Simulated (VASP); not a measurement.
Set up this calculation in VASP 6.6.1, as the native input.

* Task: single point
* Functional: LDA
* Potentials or basis: VASP PAW LDA potentials, release 64 (Pd)
* Cutoff: 520 eV
* k mesh: 15 × 15 × 1
* Occupations: gaussian, width 0.1 eV
* Spin: no spin polarisation
* Dipole correction: yes
* Further INCAR settings: ALGO = Fast; EDIFF = 1e-06; NBANDS = 33

The structure of Pd lies in POSCAR:

```
Pd
1.0
    2.7146126376      0.0000000000      0.0000000000
   -1.3573063188      2.3509235056      0.0000000000
    0.0000000000      0.0000000000     23.8658877487
Pd
5
Direct
    0.6666666667      0.3333333333      0.3145780721
    0.3333333333      0.6666666667      0.4075674353
    0.0000000000      0.0000000000      0.4999999984
    0.6666666667      0.3333333333      0.5924325654
    0.3333333333      0.6666666667      0.6854219289
```

One way to write it, as run:

INCAR

```
SYSTEM = Pd
  PREC = Accurate
  ENCUT = 520
  EDIFF = 1E-6
  ISMEAR = 0
  SIGMA = 0.1
  LREAL = .False.
  LASPH = .True.
  NELM = 80
  ALGO = Fast
  ISIF = 2
  LWAVE = .False.
  LCHARG = .True.
  LDIPOL = .True.
  IDIPOL = 3
  DIPOL = 0.5 0.5 0.500
  LELF = .True.
  LVHAR = .True.
  LVACPOTAV = .True.
  NBANDS = 33
```

KPOINTS

```
regular mesh
0
Gamma
  15 15 1
  0 0 0
```

Potentials or basis: VASP PAW LDA potentials, release 64 (Pd).

The run is started by

```console
$ cat potpaw_LDA.64/Pd/POTCAR > POTCAR
$ mpirun -np 1 vasp_std > vasp.out
```

It gave:

```
Largest force          : 0.007 eV/Å
Band gap on the k mesh : zero (bands 25 and 26 overlap by 1.02 eV)
```

It took 96 s on 1 thread of Intel(R) Xeon(R) 6975P-C (Granite Rapids) (shared host), peak memory 0.26 GiB.
